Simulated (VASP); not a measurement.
# CoO (Pm-3m) in VASP: single point with PBE+U

Aim: the single point of CoO with PBE+U.

All numbers are computed with VASP 6.6.1; they aren't measurements. Logs are shortened: lines on timing, memory, paths and dates and some standing lists are left out, and cuts for length are marked.

### Step 1. The cell of the first run

The structure is cubic, space group Pm-3m (No. 221). The conventional cell has a = 2.661 Å, b = 2.661 Å, c = 2.661 Å, α = 90.00°, β = 90.00°, γ = 90.00°. Within 3.0 Å of Co (site symmetry m-3m) lie 8 O at 2.30 Å and 6 Co at 2.66 Å. O (site symmetry m-3m) has 8 Co at 2.30 Å and 6 O at 2.66 Å within 3.0 Å.

### Step 2. Single point, PBE+U

Input file INCAR:

```
SYSTEM = CoO
PREC = Accurate
ENCUT = 700
EDIFF = 1E-6
ISMEAR = 0
SIGMA = 0.02
LREAL = .FALSE.
LASPH = .TRUE.
NELM = 200
ALGO = Normal
ISIF = 2
LWAVE = .FALSE.
LCHARG = .TRUE.
LMAXMIX = 4
LDAU = .TRUE.
LDAUTYPE = 2
LDAUL = 2 -1
LDAUU = 3.32 0
LDAUJ = 0 0
LDAUPRINT = 1
GGA = PE
LELF = .TRUE.
LVHAR = .TRUE.
NBANDS = 18
GGA_COMPAT = .FALSE.
```

Input file KPOINTS:

```
Automatic mesh
0
G
  10 10 10
  0 0 0
```

Input file POSCAR:

```
CoO
1.0
    2.6612513074      0.0000000000      0.0000000000
    0.0000000000      2.6612513074      0.0000000000
    0.0000000000      0.0000000000      2.6612513074
Co O
1 1
Direct
    0.0000000000      0.0000000000      0.0000000000
    0.5000000000      0.5000000000      0.5000000000
```

Potentials or basis: VASP PAW PBE potentials, release 64 (Co_sv, O).

Command:

```sh
cat potpaw_PBE.64/Co_sv/POTCAR potpaw_PBE.64/O/POTCAR > POTCAR
mpirun -np 1 vasp_std > vasp.out
```

OUTCAR:

```text
SYSTEM = CoO
   PREC = Accurate
   ENCUT = 700
   EDIFF = 1E-6
   ISMEAR = 0
   LREAL = .FALSE.
   LASPH = .TRUE.
   NELM = 200
   ISIF = 2
   GGA = PE

 ion  position               nearest neighbor table
   1  0.000  0.000  0.000-
   2  0.500  0.500  0.500-

  LATTYP: Found a simple cubic cell.
 ALAT       =     2.6612513074

  Lattice vectors:

 A1 = (   2.6612513074,   0.0000000000,   0.0000000000)
 A2 = (   0.0000000000,   2.6612513074,   0.0000000000)
 A3 = (   0.0000000000,   0.0000000000,   2.6612513074)

Analysis of symmetry for initial positions (statically):
=====================================================================
 Subroutine PRICEL returns:
 Original cell was already a primitive cell.

 Routine SETGRP: Setting up the symmetry group for a
 simple cubic supercell.

 Subroutine GETGRP returns: Found 48 space group operations
 (whereof 48 operations were pure point group operations)
 out of a pool of 48 trial point group operations.

The static configuration has the point symmetry O_h .

Analysis of symmetry for dynamics (positions and initial velocities):
=====================================================================
 Subroutine PRICEL returns:
 Original cell was already a primitive cell.

 Routine SETGRP: Setting up the symmetry group for a
 simple cubic supercell.

 Subroutine GETGRP returns: Found 48 space group operations
 (whereof 48 operations were pure point group operations)
 out of a pool of 48 trial point group operations.

The dynamic configuration has the point symmetry O_h .

 Subroutine INISYM returns: Found 48 space group operations
 (whereof 48 operations are pure point group operations),
 and found     1 'primitive' translations

----------------------------------------------------------------------------------------

                                     Primitive cell

  volume of cell :      18.8477

  direct lattice vectors                    reciprocal lattice vectors
     2.661251307  0.000000000  0.000000000     0.375763085  0.000000000  0.000000000
     0.000000000  2.661251307  0.000000000     0.000000000  0.375763085  0.000000000
     0.000000000  0.000000000  2.661251307     0.000000000  0.000000000  0.375763085

  length of vectors
     2.661251307  2.661251307  2.661251307     0.375763085  0.375763085  0.375763085

  position of ions in fractional coordinates (direct lattice)
     0.000000000  0.000000000  0.000000000
     0.500000000  0.500000000  0.500000000

  ion indices of the primitive-cell ions
   primitive index   ion index
                 1           1
                 2           2

----------------------------------------------------------------------------------------

 KPOINTS: Automatic mesh

Automatic generation of k-mesh.
 Grid dimensions read from file:
 generate k-points for:   10   10   10

 Generating k-lattice:

  Cartesian coordinates                     Fractional coordinates (reciprocal lattice)
     0.037576308  0.000000000  0.000000000     0.100000000  0.000000000  0.000000000
     0.000000000  0.037576308  0.000000000     0.000000000  0.100000000  0.000000000
     0.000000000  0.000000000  0.037576308     0.000000000  0.000000000  0.100000000

  Length of vectors
     0.037576308  0.037576308  0.037576308

  Shift w.r.t. Gamma in fractional coordinates (k-lattice)
     0.000000000  0.000000000  0.000000000

 Subroutine IBZKPT returns following result:
 ===========================================

 Found     56 irreducible k-points:

 Following reciprocal coordinates:
            Coordinates               Weight
  0.000000  0.000000  0.000000      1.000000
  0.100000  0.000000  0.000000      6.000000
  0.200000  0.000000  0.000000      6.000000
  0.300000  0.000000  0.000000      6.000000
  0.400000  0.000000  0.000000      6.000000
  0.500000  0.000000  0.000000      3.000000
[... 16 lines left out ...]
  0.200000  0.100000  0.100000     24.000000
  0.300000  0.100000  0.100000     24.000000
 [... further k-points ...]
   k-points           NKPTS =     56   k-points in BZ     NKDIM =     56   number of bands    NBANDS=     18
   number of dos      NEDOS =    301   number of ions     NIONS =      2
   total plane-waves  NPLWV =  13824
   dimension x,y,z NGX =    24 NGY =   24 NGZ =   24
   dimension x,y,z NGXF=    48 NGYF=   48 NGZF=   48
   ions per type =               1   1
   NGX,Y,Z   is equivalent  to a cutoff of  14.99, 14.99, 14.99 a.u.
   NGXF,Y,Z  is equivalent  to a cutoff of  29.99, 29.99, 29.99 a.u.
 SYSTEM =  CoO
   PREC   = accura    normal or accurate (medium, high low for compatibility)
   ISTART =      0    job   : 0-new  1-cont  2-samecut
   ICHARG =      2    charge: 1-file 2-atom 10-const
   ISPIN  =      1    spin polarized calculation?
   LNONCOLLINEAR =      F non collinear calculations
   LSORBIT =      F    spin-orbit coupling
   LASPH  =      T    aspherical Exc in radial PAW
   ENCUT  =  700.0 eV  51.45 Ry    7.17 a.u.   5.74  5.74  5.74*2*pi/ulx,y,z
   NELM   =    200;   NELMIN=  2; NELMDL= -5     # of ELM steps
   EDIFF  = 0.1E-05   stopping-criterion for ELM
   LREAL  =      F    real-space projection
   EDIFFG = 0.1E-04   stopping-criterion for IOM
   NSW    =      0    number of steps for IOM
   IBRION =     -1    ionic relax: 0-MD 1-quasi-New 2-CG
   NFREE  =      0    steps in history (QN), initial steepest desc. (CG)
   ISIF   =      2    stress and relaxation
   ISYM   =      2    0-nonsym 1-usesym 2-fastsym
   POTIM  = 0.5000    time-step for ionic-motion
   TEBEG  =    0.0;   TEEND  =   0.0 temperature during run
   PSTRESS=    0.0 pullay stress
   NELECT =      23.0000    total number of electrons
   NUPDOWN=      -1.0000    fix difference up-down
   EMIN   =  10.00;   EMAX   =-10.00  energy-range for DOS
   EFERMI =   0.00;   METHOD = LEGACY
   ISMEAR =     0;   SIGMA  =   0.02  broadening in eV -4-tet -1-fermi 0-gaus
   EFERMI_NEDOS =   21; number of points for ismear=-14 and -15
   IALGO  =     38    algorithm
   IMIX   =      4    mixing-type and parameters
     AMIX     =   0.40;   BMIX     =  1.00
     AMIX_MAG =   1.60;   BMIX_MAG =  1.00
  volume/ion in A,a.u.               =       9.42        63.60
  Fermi-wavevector in a.u.,A,eV,Ry     =   1.749437  3.305956 41.641020  3.060529
  Thomas-Fermi vector in A             =   2.820350
   LORBIT       =      0    0 simple, 1 ext, 2 COOP (PROOUT), +10 PAW based schemes
 LDA+U is selected, type is set to LDAUTYPE =  2
   angular momentum for each species LDAUL =     2   -1
   U (eV)           for each species LDAUU =   3.3  0.0
   J (eV)           for each species LDAUJ =   0.0  0.0
   GGA     = PE    functional components
   LHFCALC =     F    Hartree Fock is set to
   AEXX    =    0.0000 exact exchange contribution
   IVDW    =     0    specifies the selected vdW correction
   LEPSILON=     F    determine dielectric tensor
   LRPA    =     F    only Hartree local field effects (RPA)
 non-spin polarized calculation
 Gauss-broadening in eV      SIGMA  =   0.02
  energy-cutoff  :      700.00
  volume of cell :       18.85
 maximum number of plane-waves:       840
 NGX is ok and might be reduce to    24
   NGX = 11   NGY = 11   NGZ = 11

atom =   1  type =  1  l = 2

 onsite density matrix

spin component  1

  0.5620 -0.0000  0.0000  0.0000 -0.0000
 -0.0000  0.5620  0.0000 -0.0000  0.0000
  0.0000  0.0000  0.8773 -0.0000 -0.0000
  0.0000 -0.0000 -0.0000  0.5620 -0.0000
 -0.0000  0.0000 -0.0000 -0.0000  0.8773

spin component  2

  0.5620 -0.0000  0.0000  0.0000 -0.0000
 -0.0000  0.5620  0.0000 -0.0000  0.0000
  0.0000  0.0000  0.8773 -0.0000 -0.0000
  0.0000 -0.0000 -0.0000  0.5620 -0.0000
 -0.0000  0.0000 -0.0000 -0.0000  0.8773

 occupancies and eigenvectors

  o =  0.5620  v =  0.0000  0.9996 -0.0000 -0.0270  0.0000  0.0000  0.0000  0.0000  0.0000  0.0000      0.0000  0.0000  0.0000  0.0000  0.0000  0.0000  0.0000  0.0000  0.0000  0.0000
  o =  0.5620  v =  0.0000  0.0000  0.0000  0.0000  0.0000  0.0000  0.9996 -0.0000 -0.0270  0.0000      0.0000  0.0000  0.0000  0.0000  0.0000  0.0000  0.0000  0.0000  0.0000  0.0000
  o =  0.5620  v =  0.0000 -0.0270 -0.0000 -0.9996  0.0000  0.0000  0.0000  0.0000  0.0000  0.0000      0.0000  0.0000  0.0000  0.0000  0.0000  0.0000  0.0000  0.0000  0.0000  0.0000
  o =  0.5620  v =  0.0000  0.0000  0.0000  0.0000  0.0000  0.0000 -0.0270 -0.0000 -0.9996  0.0000      0.0000  0.0000  0.0000  0.0000  0.0000  0.0000  0.0000  0.0000  0.0000  0.0000
  o =  0.5620  v =  1.0000  0.0000  0.0000  0.0000  0.0000  0.0000  0.0000  0.0000  0.0000  0.0000      0.0000  0.0000  0.0000  0.0000  0.0000  0.0000  0.0000  0.0000  0.0000  0.0000
  o =  0.5620  v =  0.0000  0.0000  0.0000  0.0000  0.0000  1.0000  0.0000  0.0000  0.0000  0.0000      0.0000  0.0000  0.0000  0.0000  0.0000  0.0000  0.0000  0.0000  0.0000  0.0000
  o =  0.8773  v =  0.0000  0.0000  0.0000  0.0000  0.0000  0.0000 -0.0000 -0.0253 -0.0000 -0.9997      0.0000  0.0000  0.0000  0.0000  0.0000  0.0000  0.0000  0.0000  0.0000  0.0000
  o =  0.8773  v =  0.0000 -0.0000 -0.0253 -0.0000 -0.9997  0.0000  0.0000  0.0000  0.0000  0.0000      0.0000  0.0000  0.0000  0.0000  0.0000  0.0000  0.0000  0.0000  0.0000  0.0000
  o =  0.8773  v =  0.0000  0.0000  0.0000  0.0000  0.0000  0.0000 -0.0000 -0.9997  0.0000  0.0253      0.0000  0.0000  0.0000  0.0000  0.0000  0.0000  0.0000  0.0000  0.0000  0.0000
  o =  0.8773  v =  0.0000 -0.0000 -0.9997  0.0000  0.0253  0.0000  0.0000  0.0000  0.0000  0.0000      0.0000  0.0000  0.0000  0.0000  0.0000  0.0000  0.0000  0.0000  0.0000  0.0000

 number of electron      22.9999969 magnetization

 Free energy of the ion-electron system (eV)
  ---------------------------------------------------
  ext. energy  EPLUGINS =         0.00000000
  ---------------------------------------------------
  free energy    TOTEN  =        -8.35937113 eV

  energy without entropy =       -8.35892908  energy(sigma->0) =       -8.35915011

 E-fermi :   8.6245     XC(G=0): -12.9566

 val. band max:        8.6182233471   @ k =   0.3000   0.0000   0.0000
 cond. band min:       8.6287012377   @ k =   0.5000   0.2000   0.0000
 fundamental gap:      0.0104778906
 Fermi energy:         8.6245491381

 k-point     1 :       0.0000    0.0000    0.0000
  band No.  band energies     occupation
      1     -85.5768      2.00000
      2     -48.8543      2.00000
      3     -48.8543      2.00000
      4     -48.8543      2.00000
      5     -11.2636      2.00000
      6       5.4992      2.00000
[... 10 lines left out ...]
     17      28.4261      0.00000
     18      28.4261      0.00000

 k-point     2 :       0.1000    0.0000    0.0000
  band No.  band energies     occupation
      1     -85.5761      2.00000
      2     -48.8630      2.00000
      3     -48.8539      2.00000
      4     -48.8539      2.00000
      5     -11.1741      2.00000
      6       4.7457      2.00000
[... 10 lines left out ...]
     17      28.2812      0.00000
     18      28.2812      0.00000

 k-point     3 :       0.2000    0.0000    0.0000
  band No.  band energies     occupation
      1     -85.5742      2.00000
      2     -48.8852      2.00000
      3     -48.8522      2.00000
      4     -48.8522      2.00000
      5     -10.9285      2.00000
      6       3.3527      2.00000
[... 10 lines left out ...]
     17      27.8376      0.00000
     18      27.8376      0.00000

 k-point     4 :       0.3000    0.0000    0.0000
  band No.  band energies     occupation
      1     -85.5718      2.00000
      2     -48.9124      2.00000
      3     -48.8500      2.00000
      4     -48.8500      2.00000
      5     -10.5976      2.00000
      6       2.0089      2.00000
[... 375 lines left out ...]
      4     -48.8613      2.00000
      5     -11.0028      2.00000
      6       4.7214      2.00000
[... 10 lines left out ...]
     17      26.9303      0.00000
     18      29.5472      0.00000

 k-point    23 :       0.2000    0.1000    0.1000
  band No.  band energies     occupation
      1     -85.5727      2.00000
      2     -48.8838      2.00000
      3     -48.8601      2.00000
      4     -48.8596      2.00000
      5     -10.7715      2.00000
      6       3.4885      2.00000
[... 10 lines left out ...]
     17      26.5396      0.00000
     18      28.5294      0.00000

 k-point    24 :       0.3000    0.1000    0.1000
  band No.  band energies     occupation
      1     -85.5704      2.00000
      2     -48.9109      2.00000
      3     -48.8579      2.00000
      4     -48.8574      2.00000
      5     -10.4614      2.00000
      6       2.2337      2.00000
[... 10 lines left out ...]
     17      26.5864      0.00000
     18      27.2355      0.00000

 [... further k-points ...]

------------------------ aborting loop because EDIFF is reached ----------------------------------------

  FORCE on cell =-STRESS in cart. coord.  units (eV):
  Direction    XX          YY          ZZ          XY          YZ          ZX
  --------------------------------------------------------------------------------------
  -------------------------------------------------------------------------------------
  Total       -2.4065296     -2.4065296     -2.4065296     -0.0000000     -0.0000000      0.0000000
  in kB     -204.5710304   -204.5710304   -204.5710304     -0.0000000     -0.0000000      0.0000000
  external PRESSURE =    -204.5710304 kB  Pullay stress =       0.0000000 kB

 VOLUME and BASIS-vectors are now :
 -----------------------------------------------------------------------------
  energy-cutoff  :      700.00
  volume of cell :       18.85
      direct lattice vectors                 reciprocal lattice vectors
     2.661251307  0.000000000  0.000000000     0.375763085  0.000000000  0.000000000
     0.000000000  2.661251307  0.000000000     0.000000000  0.375763085  0.000000000
     0.000000000  0.000000000  2.661251307     0.000000000  0.000000000  0.375763085

 POSITION                                       TOTAL-FORCE (eV/Angst)
 -----------------------------------------------------------------------------------
      0.00000      0.00000      0.00000         0.000000      0.000000      0.000000
      1.33063      1.33063      1.33063         0.000000      0.000000      0.000000
 -----------------------------------------------------------------------------------
    total drift:                                0.000000      0.000000     -0.000000

  FREE ENERGIE OF THE ION-ELECTRON SYSTEM (eV)
  ---------------------------------------------------
  free  energy   TOTEN  =        -8.3593711339 eV

  energy  without entropy=       -8.3589290840  energy(sigma->0) =       -8.35915011
```

Wall time 33 s (1 thread of Intel Xeon Platinum 8259CL at 2.50GHz (Skylake/Cascade Lake), shared host); peak memory 0.15 GiB.

What came out:

- Free energy: -8.3594 eV
- Pressure: -20.5 GPa
- Band gap on the k mesh: zero (an odd number of electrons rules out a gap without spin polarisation)

Eigenvalues of the final occupation matrices:
```tsv
site	spin	trace	eigenvalues
site 1 d	1	3.44	0.56 0.56 0.56 0.88 0.88
site 1 d	2	3.44	0.56 0.56 0.56 0.88 0.88
```

Caveat: the cell stands under tension; an odd number of electrons without spin polarisation forces a metal; a magnetic or distorted state may lie lower; the run has no spin polarisation; U without spin polarisation on a metal has little footing. Spin polarisation is off, so any magnetic state and its effect on volume and gap are missing.
